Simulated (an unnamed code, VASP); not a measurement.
# Two plane-wave programs on TaN

INCAR

```
PREC = Accurate ; ENCUT = 700
EDIFF = 1E-6 ; ISMEAR = 0
SIGMA = 0.15 ; LREAL = False
LASPH = True ; NELM = 120
ALGO = Normal ; ISIF = 2
LWAVE = False ; LCHARG = False
GGA = CA ; NBANDS = 16
GGA_COMPAT = False
```

Contents of KPOINTS:

```
Automatic mesh
0
Gamma
  18 18 18
```

POSCAR

```
TaN
1.0
    0.0000000000      2.2031871567      2.1742693740
    2.2031871567      0.0000000000      2.1742693740
    2.2031871567      2.2031871567      0.0000000000
Ta N
1 1
Direct
    0.4967281469      0.5032718531      0.5032718531
    0.0422670719     -0.0422670719     -0.0422670719
```

Input for the unnamed code:

```yaml
crystal:
  lattice:
    - [0.0, 2.2031871567, 2.174269374]
    - [2.2031871567, 0.0, 2.174269374]
    - [2.2031871567, 2.2031871567, 0.0]
  atoms:
    - { symbol: Ta, position: [0.4967281469, 0.5032718531, 0.5032718531] }
    - { symbol: "N", position: [0.0422670719, -0.0422670719, -0.0422670719] }
basis:
  ecutwfc: 520.0
kpoints:
  mp_grid: { grid: [18, 18, 18] }
hamiltonian:
  xc: lda
scf:
  occupations: { method: gaussian, width: 0.15 }
output:
  forces: true
  stress: true
  eigenvalues: true
```

Change from the starting cell: mode 4 frozen in at -0.184 Å, equal normal strain along x and y +0.0133.

Alike in both runs: task single point; functional LDA; k mesh 18 × 18 × 18; occupations gaussian, width 0.15 eV; no spin polarisation.

|  | VASP | unnamed code |
| --- | --- | --- |
| version | VASP 6.6.1 | unnamed code |
| potentials or method | VASP PAW LDA potentials, release 64 (Ta_sv_GW, N) | scalar-relativistic, plane waves, PAW |
| plane-wave cutoff (eV) | 700 | 520 |
| valence electrons in the cell | 18 | 18 |

```csv
,VASP,unnamed code,unnamed code less VASP
gap on the k mesh at the Fermi level (eV),none,none,-
pressure (GPa),-1.5,-2.6,-1.03
"traceless stress, the component that is largest in VASP (GPa)",10.63,10.49,-0.140
rms of the force components (eV/Å),1.091,1.066,-0.0244
```

LDA's correlation is that of Perdew and Zunger in VASP and of Perdew and Wang (1992) in the unnamed code. Atom by atom the forces differ by 0.024 eV/Å (rms over components). A gap of «none» marks a metal or a gap that the smearing closes.

Spin-orbit coupling is off throughout.

Time and hardware:

|  | unnamed code | VASP |
| --- | --- | --- |
| wall time | 12 s | not given |
| run on | 1 thread | 1 core |
| processor | Intel Xeon 6975P-C (Granite Rapids) | Intel Xeon 6975P-C (Granite Rapids) |
| launch command | `dft run input.yaml --threads 1 --pin off --max-ram 2048MiB --backend cpu --events-out ev --progress --plain --runs-dir out` | `mpirun -np 1 vasp_std > vasp.out` |

Each time is that of a single run on a host shared with other jobs, which can slow it. A run may also have computed things that aren't shown. The unnamed code was a development build.
